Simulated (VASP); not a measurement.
Write the native input for VASP 6.6.1 that does the following.

```yaml
Task: single point
Functional: PBE
Potentials_or_basis: VASP PAW PBE potentials, release 64 (Cu, Cl)
Cutoff: 600 eV
k_mesh: 4 × 4 × 4
Occupations: gaussian, width 0.01 eV
Spin: no spin polarisation
Dipole_correction: no
Further_INCAR_settings: ALGO = Normal; EDIFF = 1e-06; NBANDS = 16
```

The structure of CuCl lies in POSCAR:

```
CuCl
1.0
    0.0000000000      2.6800000000      2.6800000000
    2.6800000000      0.0000000000      2.6800000000
    2.6800000000      2.6800000000      0.0000000000
Cu Cl
1 1
Direct
    0.0000000000      0.0000000000      0.0000000000
    0.2500000000      0.2500000000      0.2500000000
```

The input as run:

INCAR

```
SYSTEM = CuCl
  PREC = Accurate
  ENCUT = 600
  EDIFF = 1E-6
  ISMEAR = 0
  SIGMA = 0.01
  LREAL = .FALSE.
  LASPH = .TRUE.
  NELM = 120
  ALGO = Normal
  ISIF = 2
  LWAVE = .FALSE.
  LCHARG = .FALSE.
  GGA = PE
  NBANDS = 16
  GGA_COMPAT = .FALSE.
```

KPOINTS

```
Automatic mesh
0
G
  4 4 4
  0 0 0
```

Potentials or basis: VASP PAW PBE potentials, release 64 (Cu, Cl).

Command:

```sh
$ cat potpaw_PBE.64/Cu/POTCAR potpaw_PBE.64/Cl/POTCAR > POTCAR
$ mpirun -np 1 vasp_std > vasp.out
```

Results of the run:

```yaml
Pressure: 2.2 GPa
Band_gap_on_the_k_mesh: 0.59 eV, direct
```

Caveat: the k points lie up to 0.51 Å⁻¹ apart.

Wall time 8 s on 1 thread of Intel Xeon 6975P-C (shared host), peak memory 0.16 GiB.
